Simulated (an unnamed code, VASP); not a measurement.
# One calculation of MgC2, two programs

```
CELL_PARAMETERS angstrom
3.95078 0.00000 0.00000
0.00000 3.95078 0.00000
0.00000 0.00000 4.78761
ATOMIC_POSITIONS crystal
Mg 0.00000 0.00000 0.50000
Mg 0.50000 0.50000 0.00000
C 0.38766 0.61235 0.50000
C 0.11235 0.11235 0.00000
C 0.61235 0.38766 0.50000
C 0.88765 0.88765 0.00000
```

Alike in both runs: task single point; functional PBE; k mesh 5 × 5 × 5; occupations fermi-dirac, width 0.05 eV; no spin polarisation.

```csv
,VASP,unnamed code
version,VASP 6.6.1,unnamed code
potentials or method,"VASP PAW PBE potentials, release 64 (Mg_sv, C_h)",unnamed-code PAW
plane-wave cutoff (eV),1300,420
valence electrons in the cell,36,36
```

|  | VASP | unnamed code | unnamed code less VASP |
| --- | --- | --- | --- |
| gap on the k mesh at the Fermi level (eV) | 2.45 | 2.45 | +0.001 |
| least direct gap on the mesh (eV) | 2.77 | 2.77 | +0.001 |
| pressure (GPa) | 2.3 | 2.3 | +0.01 |
| traceless stress, the component that is largest in VASP (GPa) | 2.76 | 2.71 | -0.047 |
| rms of the force components (eV/Å) | 0.111 | 0.097 | -0.0139 |

Atom by atom the forces differ by 0.014 eV/Å (rms over components).

Noted on the unnamed code's run: odd divisions of the mesh miss points on the zone boundary, where band edges often lie, so the gap on the mesh can be too wide.

Time and hardware:

- unnamed code: 1.8 s of wall time on 2 threads of an Intel Xeon at 2.7 GHz, started by `dft run input.yaml --threads 2 --pin off --max-ram 5632MiB --backend cpu --events-out ev --progress --plain --runs-dir out`.

Each time is that of a single run on a host shared with other jobs, which can slow it. A time includes anything else that the run computed. The unnamed code was a development build.
